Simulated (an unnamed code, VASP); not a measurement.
Ir: VASP beside the unnamed code

```
Ir
1.0
    12.07305    0.00000    0.00000
     0.00000    2.20325    0.00000
     0.00000    0.00000    7.09579
Ir
2
Direct
  0.25000 0.00000 0.16399
  0.75000 0.00000 0.83601
```

Alike in both runs: task single point; functional LDA; k mesh 3 × 13 × 4; occupations gaussian, width 0.05 eV; no spin polarisation.

|  | VASP | unnamed code |
| --- | --- | --- |
| version | VASP 6.6.1 | unnamed code |
| potentials or method | VASP PAW LDA potentials, release 64 (Ir), cutoff 520 eV | plane waves, PAW |
| valence electrons in the cell | 18 | 34 |

|  | VASP | unnamed code | unnamed code less VASP |
| --- | --- | --- | --- |
| pressure (GPa) | 0.7 | 0.7 | +0.01 |
| traceless stress, the component that is largest in VASP (GPa) | 1.53 | 1.52 | -0.010 |

LDA's correlation is that of Perdew and Zunger in VASP and of Perdew and Wang (1992) in the unnamed code. VASP's potentials hold 18 valence electrons a cell and the unnamed code's 34, so a difference there can come from the potentials and not from the codes.

Neither program's run includes spin-orbit coupling.
